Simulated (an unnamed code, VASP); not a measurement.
# Two plane-wave programs on CaIrN2

```
Ca Ir N
1.0
     1.63118    0.94176    4.94339
    -1.63118    0.94176    4.94339
     0.00000   -1.88352    4.94339
Ca Ir N
1 1 2
Direct
  0.00000 0.00000 0.00000
  0.50000 0.50000 0.50000
  0.76846 0.76846 0.76846
  0.23154 0.23154 0.23154
```

Alike in both runs: functional PBE; dispersion D3(BJ); k mesh 8 × 8 × 8; no spin polarisation.

The unnamed code relaxed the structure, and its values are those at the end. VASP's run is a single point on that final structure, the one shown.

|  | VASP | unnamed code |
| --- | --- | --- |
| version | VASP 6.6.1 | unnamed code |
| potentials or method | VASP PAW PBE potentials, release 64 (Ca_sv, Ir, N), cutoff 520 eV | plane waves, PAW |
| occupations | methfessel-paxton of order 1, width 0.1 eV | cold |
| valence electrons in the cell | 29 | 37 |

VASP gave:

| Quantity | Value |
| --- | --- |
| pressure (GPa) | 1.3 |
| rms of the force components (eV/Å) | 0.024 |

Q: What did the unnamed code give for the same quantities?

A: Pressure (GPa): 0.0; rms of the force components (eV/Å): 0.000.

VASP's potentials hold 29 valence electrons a cell and the unnamed code's 37, so a difference there can come from the potentials and not from the codes.

Neither program's run includes spin-orbit coupling.
